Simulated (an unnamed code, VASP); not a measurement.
## One calculation of AlNi3, two programs

INCAR

```
SYSTEM = AlNi3
PREC = Accurate
ENCUT = 520
EDIFF = 1E-6
ISMEAR = 0
SIGMA = 0.1
LREAL = .FALSE.
LASPH = .TRUE.
NELM = 80
ALGO = Fast
ISIF = 2
LWAVE = .FALSE.
LCHARG = .TRUE.
GGA = PE
LELF = .TRUE.
LVHAR = .TRUE.
NBANDS = 24
```

File KPOINTS:

```
regular mesh
0
G
  18 14 10
  0 0 0
```

File POSCAR:

```
AlNi3
1.0
    2.6159397522      0.0000000000      0.0000000000
    0.0000000000      3.3985803684      0.0000000000
    0.0000000000      0.0000000000      5.1400708140
Al Ni
1 3
Direct
    0.5000000000      0.5000000000      0.5000000000
    0.0000000000      0.0000000000      0.7535723443
    0.0000000000      0.0000000000      0.2464276557
    0.5000000000      0.5000000000      0.0000000000
```

Input for the unnamed code:

```yaml
crystal:
  lattice:
    - [2.6159397522, 0.0, 0.0]
    - [0.0, 3.3985803684, 0.0]
    - [0.0, 0.0, 5.140070814]
  atoms:
    - { symbol: Al, position: [0.5, 0.5, 0.5] }
    - { symbol: Ni, position: [0.0, 0.0, 0.7535723443] }
    - { symbol: Ni, position: [0.0, 0.0, 0.2464276557] }
    - { symbol: Ni, position: [0.5, 0.5, 0.0] }
basis:
  ecutwfc: 420
kpoints:
  mp_grid: { grid: [18, 14, 10] }
  band_path:
    path:
      - [[0.0, 0.0, 0.0], [0.5, 0.0, 0.0], [0.5, 0.5, 0.0], [0.0, 0.5, 0.0], [0.0, 0.0, 0.0], [0.0, 0.0, 0.5], [0.5, 0.0, 0.5], [0.5, 0.5, 0.5], [0.0, 0.5, 0.5], [0.0, 0.0, 0.5]]
      - [[0.5, 0.0, 0.0], [0.5, 0.0, 0.5]]
      - [[0.0, 0.5, 0.0], [0.0, 0.5, 0.5]]
      - [[0.5, 0.5, 0.0], [0.5, 0.5, 0.5]]
    npoints: 14
hamiltonian:
  xc: pbe
scf:
  occupations: { method: gaussian, width: 0.1 }
  n_extra_bands: 10
output:
  forces: true
  stress: true
  eigenvalues: true
  populations: true
  dos: { projected: true, de: 0.02, nscf_kmesh: { grid: [22, 17, 12] } }
  bader: true
  write_density: true
  write_potential: true
  elf: true
  volumetric_format: npy
```

Alike in both runs: task single point; functional PBE; k mesh 18 × 14 × 10; occupations gaussian, width 0.1 eV; no spin polarisation.

|  | VASP | unnamed code |
| --- | --- | --- |
| version | VASP 6.6.1 | unnamed code |
| potentials or method | VASP PAW PBE potentials, release 64 (Al, Ni) | scalar-relativistic, plane waves, PAW |
| plane-wave cutoff (eV) | 520 | 420 |
| valence electrons in the cell | 33 | 57 |

|  | VASP | unnamed code | unnamed code less VASP |
| --- | --- | --- | --- |
| gap on the k mesh at the Fermi level (eV) | none | none | - |
| pressure (GPa) | 0.2 | 0.0 | -0.22 |
| traceless stress, the component that is largest in VASP (GPa) | 0.16 | 0.02 | -0.144 |
| rms of the force components (eV/Å) | 0.003 | 0.000 | -0.0030 |

Atom by atom the forces differ by 0.003 eV/Å (rms over components). A gap of «none» marks a metal or a gap that the smearing closes. The functional is the same, so the differences come from potentials, cutoffs and numerics. VASP's potentials hold 33 valence electrons a cell and the unnamed code's 57, so a difference there can come from the potentials and not from the codes.

Cost of the runs:

|  | unnamed code | VASP |
| --- | --- | --- |
| wall time | 82 s | not given |
| run on | 4 threads | 1 core |
| processor | AMD EPYC (Zen 3) | Intel Xeon 6975P-C (Granite Rapids) |
| launch command | `dft run input.yaml --threads 4 --pin off --max-ram 8192MiB --backend cpu --events-out ev --progress --plain --runs-dir out` | `mpirun -np 1 vasp_std > vasp.out` |

Each time is that of a single run on a host shared with other jobs, which can slow it. A time includes anything else that the run computed. The unnamed code was a development build. These times show the scale of the cost.
